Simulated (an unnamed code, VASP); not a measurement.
# TiAl: VASP beside the unnamed code

INCAR

```
PREC = Accurate ; ENCUT = 520
EDIFF = 1E-7 ; ISMEAR = 0
SIGMA = 0.15 ; LREAL = F
LASPH = T ; NELM = 100
ALGO = Fast ; ISIF = 2
LWAVE = F ; LCHARG = F
GGA = CA ; NBANDS = 14
```

Contents of KPOINTS:

```
regular mesh
0
Gamma
  16 16 16
```

File POSCAR:

```
TiAl
1.0
    3.3355139538      0.0000000000      0.0000000000
    0.0000000000      3.3355139538      0.0000000000
    0.0000000000      0.0000000000      2.8228454591
Ti Al
1 1
Direct
    0.0000000000      0.0000000000      0.0000000000
    0.5000000000      0.5000000000      0.5000000000
```

Input for the unnamed code:

```yaml
crystal:
  lattice:
    - [3.3355139538, 0.0, 0.0]
    - [0.0, 3.3355139538, 0.0]
    - [0.0, 0.0, 2.8228454591]
  atoms:
    - { symbol: Ti, position: [0.0, 0.0, 0.0] }
    - { symbol: Al, position: [0.5, 0.5, 0.5] }
basis:
  ecutwfc: 520.0
kpoints:
  mp_grid: { grid: [16, 16, 16] }
hamiltonian:
  xc: lda
  pseudopotentials: { kind: paw, paw: { folder: soft_1 } }
scf:
  occupations: { method: gaussian, width: 0.15 }
output:
  forces: true
  stress: true
  eigenvalues: true
```

Alike in both runs: task single point; functional LDA; k mesh 16 × 16 × 16; occupations gaussian, width 0.15 eV; no spin polarisation.

|  | VASP | unnamed code |
| --- | --- | --- |
| version | VASP 6.6.1 | unnamed code |
| potentials or method | VASP PAW LDA potentials, release 64 (Ti_sv, Al) | scalar-relativistic, plane waves, PAW |
| plane-wave cutoff (eV) | 520 | 520 |
| valence electrons in the cell | 15 | 15 |

The unnamed code gave:

```
gap on the k mesh at the Fermi level (eV) : none
pressure (GPa)                            : -2.6
```

**Question.** Which values does VASP return?

**Answer.** gap on the k mesh at the Fermi level (eV): none; pressure (GPa): -2.4.

The unnamed code warns that its potentials were made for another functional, while VASP's fit it. LDA's correlation is that of Perdew and Zunger in VASP and of Perdew and Wang (1992) in the unnamed code. A gap of «none» marks a metal or a gap that the smearing closes.

Run times:

|  | VASP | unnamed code |
| --- | --- | --- |
| wall time | not given | 4.3 s |
| run on | 1 core | 1 thread |
| processor | Intel Xeon 8259CL | AMD EPYC 9R45 (Zen 5) |
| launch command | `mpirun -np 1 vasp_std > vasp.out` | `dft run input.yaml --threads 1 --pin off --max-ram 2048MiB --backend cpu --events-out ev --progress --plain --runs-dir out` |

Each run was timed once on a host shared with other jobs, which can slow it. A time includes anything else that the run computed. The unnamed code was a development build. These times show the scale of the cost.
